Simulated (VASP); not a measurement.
# Cd2O (antifluorite type) (Fm-3m) in VASP: single point with PBE

Aim: the single point of Cd2O (antifluorite type) with PBE.

Program: VASP 6.6.1. These are calculated values, not measurements. Logs are shortened: lines on timing, memory, paths and dates and some standing lists are left out, and cuts for length are marked.

## Step 1: The cell of the first run

It takes space group Fm-3m (No. 225, cubic). The conventional cell has a = 6.005 Å, b = 6.005 Å, c = 6.005 Å, α = 90.00°, β = 90.00°, γ = 90.00°. Cd (site symmetry -43m) has 4 O at 2.60 Å and 6 Cd at 3.00 Å within 3.4 Å. Within 3.4 Å of O (site symmetry m-3m) lie 8 Cd at 2.60 Å.

## Step 2: Single point, PBE

The input, INCAR:

```
PREC     = Accurate       # precision mode
ENCUT    = 520            # plane-wave cutoff, eV
EDIFF    = 1E-7           # SCF threshold, eV
ISMEAR   = -1             # smearing method
SIGMA    = 0.06122561905347299 # smearing width, eV
LREAL    = F              # projectors in reciprocal space
LASPH    = T              # aspherical terms in the spheres
NELM     = 60             # most SCF steps
ALGO     = Normal         # electronic algorithm
ISIF     = 2              # what is computed and relaxed
LWAVE    = F              # write WAVECAR
LCHARG   = F              # write CHGCAR
GGA      = PE             # functional
NBANDS   = 22             # bands
```

The input, KPOINTS:

```
Automatic mesh
0
Gamma
  32 32 32
```

The input, POSCAR:

```
Cd2O
1.0
    0.0000000000      3.0026797565      3.0026797565
    3.0026797565      0.0000000000      3.0026797565
    3.0026797565      3.0026797565      0.0000000000
Cd O
2 1
Direct
    0.2500000000      0.2500000000      0.2500000000
    0.7500000000      0.7500000000      0.7500000000
    0.0000000000      0.0000000000      0.0000000000
```

Potentials or basis: VASP PAW PBE potentials, release 64 (Cd, O).

Run with:

```
$ cat potpaw_PBE.64/Cd/POTCAR potpaw_PBE.64/O/POTCAR > POTCAR
$ mpirun -np 1 vasp_std > vasp.out
```

OUTCAR:

```text
PREC = Accurate
   ENCUT = 520
   EDIFF = 1E-7
   ISMEAR = -1
   LREAL = F
   LASPH = T
   NELM = 60
   ISIF = 2
   GGA = PE

 ion  position               nearest neighbor table
   1  0.250  0.250  0.250-   3 2.60   3 2.60   3 2.60   3 2.60   2 3.00   2 3.00   2 3.00   2 3.00
                             2 3.00   2 3.00
   2  0.750  0.750  0.750-   3 2.60   3 2.60   3 2.60   3 2.60   1 3.00   1 3.00   1 3.00   1 3.00
                             1 3.00   1 3.00
   3  0.000  0.000  0.000-   2 2.60   2 2.60   2 2.60   1 2.60   2 2.60   1 2.60   1 2.60   1 2.60

  LATTYP: Found a face centered cubic cell.
 ALAT       =     6.0053595130

  Lattice vectors:

 A1 = (   0.0000000000,   3.0026797565,   3.0026797565)
 A2 = (   3.0026797565,   0.0000000000,   3.0026797565)
 A3 = (   3.0026797565,   3.0026797565,   0.0000000000)

Analysis of symmetry for initial positions (statically):
=====================================================================
 Subroutine PRICEL returns:
 Original cell was already a primitive cell.

 Routine SETGRP: Setting up the symmetry group for a
 face centered cubic supercell.

 Subroutine GETGRP returns: Found 48 space group operations
 (whereof 48 operations were pure point group operations)
 out of a pool of 48 trial point group operations.

The static configuration has the point symmetry O_h .

Analysis of symmetry for dynamics (positions and initial velocities):
=====================================================================
 Subroutine PRICEL returns:
 Original cell was already a primitive cell.

 Routine SETGRP: Setting up the symmetry group for a
 face centered cubic supercell.

 Subroutine GETGRP returns: Found 48 space group operations
 (whereof 48 operations were pure point group operations)
 out of a pool of 48 trial point group operations.

The dynamic configuration has the point symmetry O_h .

 Subroutine INISYM returns: Found 48 space group operations
 (whereof 48 operations are pure point group operations),
 and found     1 'primitive' translations

----------------------------------------------------------------------------------------

                                     Primitive cell

  volume of cell :      54.1448

  direct lattice vectors                    reciprocal lattice vectors
     0.000000000  3.002679757  3.002679757    -0.166517924  0.166517924  0.166517924
     3.002679757  0.000000000  3.002679757     0.166517924 -0.166517924  0.166517924
     3.002679757  3.002679757  0.000000000     0.166517924  0.166517924 -0.166517924

  length of vectors
     4.246430435  4.246430435  4.246430435     0.288417505  0.288417505  0.288417505

  position of ions in fractional coordinates (direct lattice)
     0.250000000  0.250000000  0.250000000
     0.750000000  0.750000000  0.750000000
     0.000000000  0.000000000  0.000000000

  ion indices of the primitive-cell ions
   primitive index   ion index
                 1           1
                 2           2
                 3           3

----------------------------------------------------------------------------------------

 KPOINTS: Automatic mesh

Automatic generation of k-mesh.
 Grid dimensions read from file:
 generate k-points for:   32   32   32

 Generating k-lattice:

  Cartesian coordinates                     Fractional coordinates (reciprocal lattice)
    -0.005203685  0.005203685  0.005203685     0.031250000  0.000000000  0.000000000
     0.005203685 -0.005203685  0.005203685     0.000000000  0.031250000  0.000000000
     0.005203685  0.005203685 -0.005203685     0.000000000  0.000000000  0.031250000

  Length of vectors
     0.009013047  0.009013047  0.009013047

  Shift w.r.t. Gamma in fractional coordinates (k-lattice)
     0.000000000  0.000000000  0.000000000

 Subroutine IBZKPT returns following result:
 ===========================================

 Found    897 irreducible k-points:

 Following reciprocal coordinates:
            Coordinates               Weight
  0.000000  0.000000  0.000000      1.000000
  0.031250  0.000000  0.000000      8.000000
  0.062500  0.000000  0.000000      8.000000
  0.093750  0.000000  0.000000      8.000000
  0.125000  0.000000  0.000000      8.000000
  0.156250  0.000000  0.000000      8.000000
[... 16 lines left out ...]
  0.187500  0.031250  0.000000     24.000000
  0.218750  0.031250  0.000000     24.000000
 [... further k-points ...]
   k-points           NKPTS =    897   k-points in BZ     NKDIM =    897   number of bands    NBANDS=     22
   number of dos      NEDOS =    301   number of ions     NIONS =      3
   total plane-waves  NPLWV =  32768
   dimension x,y,z NGX =    32 NGY =   32 NGZ =   32
   dimension x,y,z NGXF=    64 NGYF=   64 NGZF=   64
   ions per type =               2   1
   NGX,Y,Z   is equivalent  to a cutoff of  12.53, 12.53, 12.53 a.u.
   NGXF,Y,Z  is equivalent  to a cutoff of  25.06, 25.06, 25.06 a.u.
 SYSTEM =  unknown system
   PREC   = accura    normal or accurate (medium, high low for compatibility)
   ISTART =      0    job   : 0-new  1-cont  2-samecut
   ICHARG =      2    charge: 1-file 2-atom 10-const
   ISPIN  =      1    spin polarized calculation?
   LNONCOLLINEAR =      F non collinear calculations
   LSORBIT =      F    spin-orbit coupling
   LASPH  =      T    aspherical Exc in radial PAW
   ENCUT  =  520.0 eV  38.22 Ry    6.18 a.u.   7.90  7.90  7.90*2*pi/ulx,y,z
   NELM   =     60;   NELMIN=  2; NELMDL= -5     # of ELM steps
   EDIFF  = 0.1E-06   stopping-criterion for ELM
   LREAL  =      F    real-space projection
   EDIFFG = 0.1E-05   stopping-criterion for IOM
   NSW    =      0    number of steps for IOM
   IBRION =     -1    ionic relax: 0-MD 1-quasi-New 2-CG
   NFREE  =      0    steps in history (QN), initial steepest desc. (CG)
   ISIF   =      2    stress and relaxation
   ISYM   =      2    0-nonsym 1-usesym 2-fastsym
   POTIM  = 0.5000    time-step for ionic-motion
   TEBEG  =    0.0;   TEEND  =   0.0 temperature during run
   PSTRESS=    0.0 pullay stress
   NELECT =      30.0000    total number of electrons
   NUPDOWN=      -1.0000    fix difference up-down
   EMIN   =  10.00;   EMAX   =-10.00  energy-range for DOS
   EFERMI =   0.00;   METHOD = LEGACY
   ISMEAR =    -1;   SIGMA  =   0.06  broadening in eV -4-tet -1-fermi 0-gaus
   EFERMI_NEDOS =   21; number of points for ismear=-14 and -15
   IALGO  =     38    algorithm
   IMIX   =      4    mixing-type and parameters
     AMIX     =   0.40;   BMIX     =  1.00
     AMIX_MAG =   1.60;   BMIX_MAG =  1.00
  volume/ion in A,a.u.               =      18.05       121.80
  Fermi-wavevector in a.u.,A,eV,Ry     =   1.344610  2.540944 24.598996  1.807975
  Thomas-Fermi vector in A             =   2.472589
   LORBIT       =      0    0 simple, 1 ext, 2 COOP (PROOUT), +10 PAW based schemes
   GGA     = PE    functional components
   LHFCALC =     F    Hartree Fock is set to
   AEXX    =    0.0000 exact exchange contribution
   IVDW    =     0    specifies the selected vdW correction
   LEPSILON=     F    determine dielectric tensor
   LRPA    =     F    only Hartree local field effects (RPA)
 non-spin polarized calculation
  energy-cutoff  :      520.00
  volume of cell :       54.14
 maximum number of plane-waves:      1475
   NGX = 15   NGY = 15   NGZ = 15

 number of electron      29.9999988 magnetization

 Free energy of the ion-electron system (eV)
  ---------------------------------------------------
  ext. energy  EPLUGINS =         0.00000000
  ---------------------------------------------------
  free energy    TOTEN  =        -7.23382619 eV

  energy without entropy =       -7.22685809  energy(sigma->0) =       -7.23034214

 E-fermi :   3.1140     XC(G=0): -10.7124

 val. band max:        3.0751727212   @ k =  -0.2812   0.4375   0.1562
 cond. band min:       3.1239622358   @ k =  -0.3125   0.4375   0.2188
 fundamental gap:      0.0487895146
 Fermi energy:         3.1139924073

 k-point     1 :       0.0000    0.0000    0.0000
  band No.  band energies     occupation
      1     -15.5342      2.00000
      2      -7.0864      2.00000
      3      -7.0864      2.00000
      4      -6.9428      2.00000
      5      -6.9428      2.00000
      6      -6.9428      2.00000
[... 14 lines left out ...]
     21      11.8309      0.00000
     22      11.8309      0.00000

 k-point     2 :       0.0312    0.0000    0.0000
  band No.  band energies     occupation
      1     -15.5332      2.00000
      2      -7.0837      2.00000
      3      -7.0837      2.00000
      4      -6.9392      2.00000
      5      -6.9392      2.00000
      6      -6.9390      2.00000
[... 14 lines left out ...]
     21      11.7975      0.00000
     22      11.7975      0.00000

 k-point     3 :       0.0625    0.0000    0.0000
  band No.  band energies     occupation
      1     -15.5301      2.00000
      2      -7.0754      2.00000
      3      -7.0754      2.00000
      4      -6.9287      2.00000
      5      -6.9287      2.00000
      6      -6.9274      2.00000
[... 14 lines left out ...]
     21      11.7040      0.00000
     22      11.7040      0.00000

 k-point     4 :       0.0938    0.0000    0.0000
  band No.  band energies     occupation
      1     -15.5250      2.00000
      2      -7.0617      2.00000
      3      -7.0617      2.00000
      4      -6.9113      2.00000
      5      -6.9113      2.00000
      6      -6.9079      2.00000
[... 14 lines left out ...]
     21      11.5659      0.00000
     22      11.5659      0.00000

 k-point     5 :       0.1250    0.0000    0.0000
  band No.  band energies     occupation
      1     -15.5183      2.00000
      2      -7.0423      2.00000
      3      -7.0423      2.00000
      4      -6.8875      2.00000
      5      -6.8875      2.00000
      6      -6.8803      2.00000
[... 417 lines left out ...]
 k-point    22 :       0.1562    0.0313    0.0000
  band No.  band energies     occupation
      1     -15.5122      2.00000
      2      -7.0363      2.00000
      3      -7.0137      2.00000
      4      -6.8748      2.00000
      5      -6.8576      2.00000
      6      -6.8505      2.00000
[... 14 lines left out ...]
     21      11.5953      0.00000
     22      11.8047      0.00000

 k-point    23 :       0.1875    0.0312    0.0000
  band No.  band energies     occupation
      1     -15.5033      2.00000
      2      -7.0097      2.00000
      3      -6.9834      2.00000
      4      -6.8417      2.00000
      5      -6.8231      2.00000
      6      -6.8094      2.00000
[... 14 lines left out ...]
     21      11.4482      0.00000
     22      12.0754      0.00000

 k-point    24 :       0.2188    0.0313    0.0000
  band No.  band energies     occupation
      1     -15.4936      2.00000
      2      -6.9775      2.00000
      3      -6.9477      2.00000
      4      -6.8033      2.00000
      5      -6.7836      2.00000
      6      -6.7604      2.00000
[... 14 lines left out ...]
     21      11.3006      0.00000
     22      12.4256      0.00000

 [... further k-points ...]

------------------------ aborting loop because EDIFF is reached ----------------------------------------

  FORCE on cell =-STRESS in cart. coord.  units (eV):
  Direction    XX          YY          ZZ          XY          YZ          ZX
  --------------------------------------------------------------------------------------
  -------------------------------------------------------------------------------------
  Total       -0.3162316     -0.3162316     -0.3162316      0.0000000      0.0000000     -0.0000000
  in kB       -9.3574771     -9.3574771     -9.3574771      0.0000000      0.0000000     -0.0000000
  external PRESSURE =      -9.3574771 kB  Pullay stress =       0.0000000 kB

 VOLUME and BASIS-vectors are now :
 -----------------------------------------------------------------------------
  energy-cutoff  :      520.00
  volume of cell :       54.14
      direct lattice vectors                 reciprocal lattice vectors
     0.000000000  3.002679757  3.002679757    -0.166517924  0.166517924  0.166517924
     3.002679757  0.000000000  3.002679757     0.166517924 -0.166517924  0.166517924
     3.002679757  3.002679757  0.000000000     0.166517924  0.166517924 -0.166517924

 POSITION                                       TOTAL-FORCE (eV/Angst)
 -----------------------------------------------------------------------------------
      1.50134      1.50134      1.50134        -0.000000     -0.000000     -0.000000
      4.50402      4.50402      4.50402         0.000000      0.000000      0.000000
      0.00000      0.00000      0.00000         0.000000     -0.000000     -0.000000
 -----------------------------------------------------------------------------------
    total drift:                               -0.000000     -0.000000      0.000000

  FREE ENERGIE OF THE ION-ELECTRON SYSTEM (eV)
  ---------------------------------------------------
  free  energy   TOTEN  =        -7.2338261918 eV

  energy  without entropy=       -7.2268580851  energy(sigma->0) =       -7.23034214
```

Run time: 19 min. Hardware: 1 thread of Oxide Virtual Turin-like, shared host; peak memory 0.89 GiB.

What came out:

```
Free energy            : -7.2338 eV
Pressure               : -0.9 GPa
Band gap on the k mesh : zero (bands 15 and 16 overlap by 0.47 eV)
```

Caveat: semilocal functionals underestimate gaps, and a narrow one can read as zero.

The gap in the log of VASP goes by the Fermi energy; the results here count the filled bands.